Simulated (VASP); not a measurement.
Set up this calculation in VASP 6.6.1, as the native input.

* Task: single point
* Functional: BLYP
* Potentials or basis: VASP PAW PBE potentials, release 64 (Cr_pv)
* Cutoff: 520 eV
* k mesh: 15 × 15 × 15
* Occupations: fermi-dirac, width 0.1 eV
* Spin: no spin polarisation
* Dipole correction: no
* Further INCAR settings: ALGO = Normal; EDIFF = 1e-06; NBANDS = 12

The structure of Cr lies in POSCAR:

```
Cr
1.0
    2.3355957285      0.0000000000      0.0000000000
    0.0000000000      2.3355957285      0.0000000000
    0.0000000000      0.0000000000      2.3355957285
Cr
1
Direct
    0.0000000000      0.0000000000      0.0000000000
```

This cell differs from its parent crystal: volume scaled by 0.96.

These files were run (other wordings do the same):

INCAR

```
SYSTEM = Cr
  PREC = Accurate
  ENCUT = 520
  EDIFF = 1E-6
  ISMEAR = -1
  SIGMA = 0.1
  LREAL = .FALSE.
  LASPH = .TRUE.
  NELM = 60
  ALGO = Normal
  ISIF = 2
  LWAVE = .FALSE.
  LCHARG = .TRUE.
  GGA = B5
  ALDAX = 1.0
  AGGAX = 1.0
  AGGAC = 1.0
  ALDAC = 0.0
  LELF = .TRUE.
  LVHAR = .TRUE.
  NBANDS = 12
```

KPOINTS

```
Automatic mesh
0
G
  15 15 15
  0 0 0
```

Potentials or basis: VASP PAW PBE potentials, release 64 (Cr_pv).

Command:

```console
$ cat potpaw_PBE.64/Cr_pv/POTCAR > POTCAR
$ mpirun -np 1 vasp_std > vasp.out
```

It gave:

| Item | Value |
| --- | --- |
| Pressure | 8.3 GPa |
| Band gap on the k mesh | zero (band 6 reaches 11.20 eV, above the bottom of band 7 at 9.47 eV) |

Caveat: the PAW data sets were made with another functional, which shifts forces and pressure a little; the run has no spin polarisation.

It took 7.3 s on 1 thread of Intel(R) Xeon(R) 6975P-C (Granite Rapids), with other jobs on the host, peak memory 0.13 GiB.
